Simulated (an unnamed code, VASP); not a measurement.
Ni: VASP beside the unnamed code

The input POSCAR:

```
Ni
1.0
    0.0000000000      2.2962173274      2.2962173274
    2.2962173274      0.0000000000      2.2962173274
    2.2962173274      2.2962173274      0.0000000000
Ni
2
Direct
    0.5000000000      0.5000000000      0.5000000000
    0.7500000000      0.7500000000      0.7500000000
```

The input INCAR.step1:

```
ALGO = Normal ; EDIFF = 1E-4
ENCUT = 600 ; GGA = PE
ISMEAR = 0 ; ISPIN = 2
LASPH = T ; LCHARG = F
LMAXMIX = 4 ; LREAL = F
LWAVE = T ; MAGMOM = 0.95 0.95
NELM = 150 ; PREC = Accurate
SIGMA = 0.1
```

File INCAR.step2:

```
ALGO = Normal ; EDIFF = 1E-7
EDIFFG = -0.04 ; ENCUT = 600
IBRION = 2 ; ISIF = 3
ISMEAR = 0 ; ISPIN = 2
ISTART = 1 ; LASPH = T
LCHARG = F ; LMAXMIX = 4
LMIXTAU = T ; LORBIT = 11
LREAL = F ; LWAVE = F
MAGMOM = 0.95 0.95 ; METAGGA = R2SCAN
NELM = 150 ; NSW = 90
PREC = Accurate ; SIGMA = 0.1
```

File KPOINTS:

```
k-points
0
Gamma
  6 6 6
```

Input for the unnamed code:

```yaml
crystal:
  lattice:
    - [0.0, 2.2962173274, 2.2962173274]
    - [2.2962173274, 0.0, 2.2962173274]
    - [2.2962173274, 2.2962173274, 0.0]
  atoms:
    - { symbol: Ni, position: [0.5, 0.5, 0.5], spin: 0.95 }
    - { symbol: Ni, position: [0.75, 0.75, 0.75], spin: 0.95 }
basis:
  ecutwfc: 500
kpoints:
  mp_grid: { grid: [6, 6, 6] }
hamiltonian:
  xc: r2scan
scf:
  occupations: { method: gaussian, width: 0.1 }
  lower_state_search: "off"
output:
  forces: true
  stress: true
  eigenvalues: true
  populations: true
magnetization:
  spin_polarized: true
relax:
  adjacent_minimum: "off"
  f_tol: 0.04
  max_steps: 70
  cell: { stress_tol: 0.4 }
```

Alike in both runs: task relaxation of cell and atoms; functional r2SCAN; k mesh 6 × 6 × 6; occupations gaussian, width 0.1 eV; collinear spin.

|  | VASP | unnamed code |
| --- | --- | --- |
| version | VASP 6.6.1 | unnamed code |
| potentials or method | VASP PAW PBE potentials, release 64 (Ni), cutoff 600 eV | scalar-relativistic, plane waves, PAW |
| valence electrons in the cell | 20 | 36 |

VASP gave:

- gap on the k mesh at the Fermi level, each at its own relaxed structure (eV): none
- net moment per atom (μB): 0.82
- size of the moment on the site where the two differ most (μB): 0.83
- relaxed volume (Å³/atom): 15.87
- relaxed length of the cell vector where the two differ most in proportion (Å): 3.554

Problem. Which values does the unnamed code return?

Solution. gap on the k mesh at the Fermi level, each at its own relaxed structure (eV): none; net moment per atom (μB): 0.83; size of the moment on the site where the two differ most (μB): 0.90; relaxed volume (Å³/atom): 15.88; relaxed length of the cell vector where the two differ most in proportion (Å): 3.555.

VASP's potentials were made for PBE, not for r2SCAN. Site moments also hang on the region over which each program counts them. A gap of «none» marks a metal or a gap that the smearing closes. VASP's potentials hold 20 valence electrons a cell and the unnamed code's 36, so a difference there can come from the potentials and not from the codes.

The k mesh is coarse, so the values compare programs but aren't converged. Noted on VASP's run: the volume moved by over 15 %.
